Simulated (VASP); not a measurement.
# LiAlF4 (P4_2/mmc) in VASP: single point with r2SCAN

Aim: the single point of LiAlF4 with r2SCAN.

Program: VASP 6.6.1. These are calculated values, not measurements. Logs are shortened: lines on timing, memory, paths and dates and some standing lists are left out, and cuts for length are marked.

**1. The cell of the first run**

The structure is tetragonal, space group P4_2/mmc (No. 131). The conventional cell has a = 5.502 Å, b = 5.502 Å, c = 9.382 Å, α = 90.00°, β = 90.00°, γ = 90.00°. Li (site symmetry mmm) has 4 F at 1.93 Å within 2.6 Å. Within 2.3 Å of Al (site symmetry -4m2) lie 4 F at 1.70 Å. Within 2.3 Å of F (site symmetry m) lie 1 Al at 1.70 Å and 1 Li at 1.93 Å.

**2. Single point, r2SCAN**

The input, POSCAR:

```
LiAlF4
1.0
    5.5024022000      0.0000000000      0.0000000000
    0.0000000000      5.5024022000      0.0000000000
    0.0000000000      0.0000000000      9.3819364000
Li Al F
2 2 8
Direct
    0.0000000000      0.5000000000      0.0000000000
    0.5000000000      0.0000000000      0.5000000000
    0.0000000000      0.0000000000      0.2500000000
    0.0000000000      0.0000000000      0.7500000000
    0.0000000000      0.2518710000      0.1458650000
    0.0000000000      0.7481290000      0.1458650000
    0.0000000000      0.2518710000      0.8541350000
    0.0000000000      0.7481290000      0.8541350000
    0.2518710000      0.0000000000      0.3541350000
    0.7481290000      0.0000000000      0.3541350000
    0.2518710000      0.0000000000      0.6458650000
    0.7481290000      0.0000000000      0.6458650000
```

The input, INCAR.step1:

```
SYSTEM = LiAlF4
ALGO     = Normal         ! electronic algorithm
EDIFF    = 1E-4           ! SCF threshold, eV
ENCUT    = 520            ! plane-wave cutoff, eV
GGA      = PE             ! functional
ISMEAR   = 0              ! smearing method
LASPH    = .True.         ! aspherical terms in the spheres
LCHARG   = .False.        ! write CHGCAR
LREAL    = .False.        ! projectors in reciprocal space
LWAVE    = .True.         ! write WAVECAR
NBANDS   = 46             ! bands
NELM     = 80             ! most SCF steps
PREC     = Accurate       ! precision mode
SIGMA    = 0.02           ! smearing width, eV
```

The input, INCAR.step2:

```
SYSTEM = LiAlF4
ALGO     = Normal         ! electronic algorithm
EDIFF    = 1E-6           ! SCF threshold, eV
ENCUT    = 520            ! plane-wave cutoff, eV
ISIF     = 2              ! what is computed and relaxed
ISMEAR   = 0              ! smearing method
ISTART   = 1            
LASPH    = .True.         ! aspherical terms in the spheres
LCHARG   = .False.        ! write CHGCAR
LMIXTAU  = .True.       
LREAL    = .False.        ! projectors in reciprocal space
LWAVE    = .False.        ! write WAVECAR
METAGGA  = R2SCAN         ! meta-GGA
NBANDS   = 46             ! bands
NELM     = 80             ! most SCF steps
PREC     = Accurate       ! precision mode
SIGMA    = 0.02           ! smearing width, eV
```

The input, KPOINTS:

```
k-points
0
Gamma
  4 4 4
  0 0 0
```

Potentials or basis: VASP PAW PBE potentials, release 64 (Li_sv, Al, F).

On the command line:

```bash
cat potpaw_PBE.64/Li_sv/POTCAR potpaw_PBE.64/Al/POTCAR potpaw_PBE.64/F/POTCAR > POTCAR
cp INCAR.step1 INCAR
mpirun -np 1 vasp_std > vasp.out
cp INCAR.step2 INCAR
mpirun -np 1 vasp_std > vasp.out
```

OUTCAR:

```text
SYSTEM = LiAlF4
   EDIFF = 1E-6
   ENCUT = 520
   ISIF = 2
   ISMEAR = 0
   ISTART = 1
   LASPH = .True.
   LREAL = .False.
   METAGGA = R2SCAN
   NELM = 80
   PREC = Accurate

 ion  position               nearest neighbor table
   1  0.000  0.500  0.000-   5 1.93   6 1.93   7 1.93   8 1.93
   2  0.500  0.000  0.500-   9 1.93  10 1.93  11 1.93  12 1.93
   3  0.000  0.000  0.250-   5 1.70   6 1.70   9 1.70  10 1.70
   4  0.000  0.000  0.750-   7 1.70   8 1.70  11 1.70  12 1.70
   5  0.000  0.252  0.146-   3 1.70   1 1.93
   6  0.000  0.748  0.146-   3 1.70   1 1.93
   7  0.000  0.252  0.854-   4 1.70   1 1.93
   8  0.000  0.748  0.854-   4 1.70   1 1.93
   9  0.252  0.000  0.354-   3 1.70   2 1.93
  10  0.748  0.000  0.354-   3 1.70   2 1.93
  11  0.252  0.000  0.646-   4 1.70   2 1.93
  12  0.748  0.000  0.646-   4 1.70   2 1.93

  LATTYP: Found a simple tetragonal cell.
 ALAT       =     5.5024022000
 C/A-ratio  =     1.7050619091

  Lattice vectors:

 A1 = (   5.5024022000,   0.0000000000,   0.0000000000)
 A2 = (   0.0000000000,   5.5024022000,   0.0000000000)
 A3 = (   0.0000000000,   0.0000000000,   9.3819364000)

Analysis of symmetry for initial positions (statically):
=====================================================================
 Subroutine PRICEL returns:
 Original cell was already a primitive cell.

 Routine SETGRP: Setting up the symmetry group for a
 simple tetragonal supercell.

 Subroutine GETGRP returns: Found 16 space group operations
 (whereof  8 operations were pure point group operations)
 out of a pool of 16 trial point group operations.

The static configuration has the point symmetry D_2h.
 The point group associated with its full space group is D_4h.

Analysis of symmetry for dynamics (positions and initial velocities):
=====================================================================
 Subroutine PRICEL returns:
 Original cell was already a primitive cell.

 Routine SETGRP: Setting up the symmetry group for a
 simple tetragonal supercell.

 Subroutine GETGRP returns: Found 16 space group operations
 (whereof  8 operations were pure point group operations)
 out of a pool of 16 trial point group operations.

The dynamic configuration has the point symmetry D_2h.
 The point group associated with its full space group is D_4h.

 Subroutine INISYM returns: Found 16 space group operations
 (whereof  8 operations are pure point group operations),
[... 119 lines left out ...]
   PSTRESS=    0.0 pullay stress
   NELECT =      68.0000    total number of electrons
   NUPDOWN=      -1.0000    fix difference up-down
   EMIN   =  10.00;   EMAX   =-10.00  energy-range for DOS
   EFERMI =   0.00;   METHOD = LEGACY
   ISMEAR =     0;   SIGMA  =   0.02  broadening in eV -4-tet -1-fermi 0-gaus
   EFERMI_NEDOS =   21; number of points for ismear=-14 and -15
   IALGO  =     38    algorithm
   IMIX   =      4    mixing-type and parameters
     AMIX     =   0.40;   BMIX     =  1.00
     AMIX_MAG =   1.60;   BMIX_MAG =  1.00
  volume/ion in A,a.u.               =      23.67       159.74
  Fermi-wavevector in a.u.,A,eV,Ry     =   1.016511  1.920927 14.058827  1.033295
  Thomas-Fermi vector in A             =   2.149859
   LORBIT       =      0    0 simple, 1 ext, 2 COOP (PROOUT), +10 PAW based schemes
   METAGGA = R2SCAN    functional components
   LHFCALC =     F    Hartree Fock is set to
   AEXX    =    0.0000 exact exchange contribution
   IVDW    =     0    specifies the selected vdW correction
   LEPSILON=     F    determine dielectric tensor
   LRPA    =     F    only Hartree local field effects (RPA)
 non-spin polarized calculation
 Gauss-broadening in eV      SIGMA  =   0.02
  energy-cutoff  :      520.00
  volume of cell :      284.05
 maximum number of plane-waves:      7692
 NGX is ok and might be reduce to    42

 number of electron      67.9999987 magnetization

 Free energy of the ion-electron system (eV)
  ---------------------------------------------------
  ext. energy  EPLUGINS =         0.00000000
  ---------------------------------------------------
  free energy    TOTEN  =       -84.77596112 eV

  energy without entropy =      -84.77596112  energy(sigma->0) =      -84.77596112

 E-fermi :  -5.8233     XC(G=0):  -5.5893

 val. band max:       -5.9313613708   @ k =   0.5000   0.0000   0.0000
 cond. band min:       1.6948922078   @ k =   0.0000   0.0000   0.0000
 fundamental gap:      7.6262535787
 Fermi energy:        -5.8232779997

 k-point     1 :       0.0000    0.0000    0.0000
  band No.  band energies     occupation
      1     -48.0111      2.00000
      2     -48.0110      2.00000
      3     -27.4008      2.00000
      4     -27.3200      2.00000
      5     -27.0278      2.00000
      6     -26.9486      2.00000
[... 871 lines left out ...]
     45       7.4524      0.00000
     46       7.4524      0.00000

------------------------ aborting loop because EDIFF is reached ----------------------------------------

  FORCE on cell =-STRESS in cart. coord.  units (eV):
  Direction    XX          YY          ZZ          XY          YZ          ZX
  --------------------------------------------------------------------------------------
  -------------------------------------------------------------------------------------
  Total       -2.5770978     -2.5770978     -3.3047131      0.0000000      0.0000000      0.0000000
  in kB      -14.5359806    -14.5359806    -18.6400550      0.0000000      0.0000000      0.0000000
  external PRESSURE =     -15.9040054 kB  Pullay stress =       0.0000000 kB

 VOLUME and BASIS-vectors are now :
 -----------------------------------------------------------------------------
  energy-cutoff  :      520.00
  volume of cell :      284.05
      direct lattice vectors                 reciprocal lattice vectors
     5.502402200  0.000000000  0.000000000     0.181738805  0.000000000  0.000000000
     0.000000000  5.502402200  0.000000000     0.000000000  0.181738805  0.000000000
     0.000000000  0.000000000  9.381936400     0.000000000  0.000000000  0.106587804

 POSITION                                       TOTAL-FORCE (eV/Angst)
 -----------------------------------------------------------------------------------
      0.00000      2.75120      0.00000         0.000000      0.000000      0.000000
      2.75120      0.00000      4.69097         0.000000      0.000000      0.000000
      0.00000      0.00000      2.34548         0.000000      0.000000      0.000000
      0.00000      0.00000      7.03645         0.000000      0.000000      0.000000
      0.00000      1.38590      1.36850         0.000000     -0.216107      0.111743
      0.00000      4.11651      1.36850         0.000000      0.216107      0.111743
      0.00000      1.38590      8.01344        -0.000000     -0.216107     -0.111743
      0.00000      4.11651      8.01344         0.000000      0.216107     -0.111743
      1.38590      0.00000      3.32247        -0.216107      0.000000     -0.111743
      4.11651      0.00000      3.32247         0.216107     -0.000000     -0.111743
      1.38590      0.00000      6.05946        -0.216107     -0.000000      0.111743
      4.11651      0.00000      6.05946         0.216107     -0.000000      0.111743
 -----------------------------------------------------------------------------------
    total drift:                                0.000000      0.000000     -0.000000

  FREE ENERGIE OF THE ION-ELECTRON SYSTEM (eV)
  ---------------------------------------------------
  free  energy   TOTEN  =       -84.7759611245 eV

  energy  without entropy=      -84.7759611245  energy(sigma->0) =      -84.77596112
```

Wall time 11 min (1 thread of Intel Xeon 6975P-C (Granite Rapids), shared host); peak memory 0.45 GiB.

What came out:

| Property | Result |
| --- | --- |
| Free energy | -84.7760 eV |
| Largest force | 0.243 eV/Å |
| Band gap on the k mesh | 7.63 eV (least direct gap 7.64 eV) |

Forces on the atoms (eV/Å):
```
Li   0.000  0.000  0.000
Li   0.000  0.000  0.000
Al   0.000  0.000  0.000
Al   0.000  0.000  0.000
F    0.000 -0.216  0.112
F    0.000  0.216  0.112
F    0.000 -0.216 -0.112
F    0.000  0.216 -0.112
F   -0.216  0.000 -0.112
F    0.216  0.000 -0.112
F   -0.216  0.000  0.112
F    0.216  0.000  0.112
```

Caveat: the cutoff is under 1.25 times the usual one of these potentials, so pressure, stress and relaxed cells hold a basis-set (Pulay) error; the PAW data sets were made with another functional, which shifts forces and pressure a little.
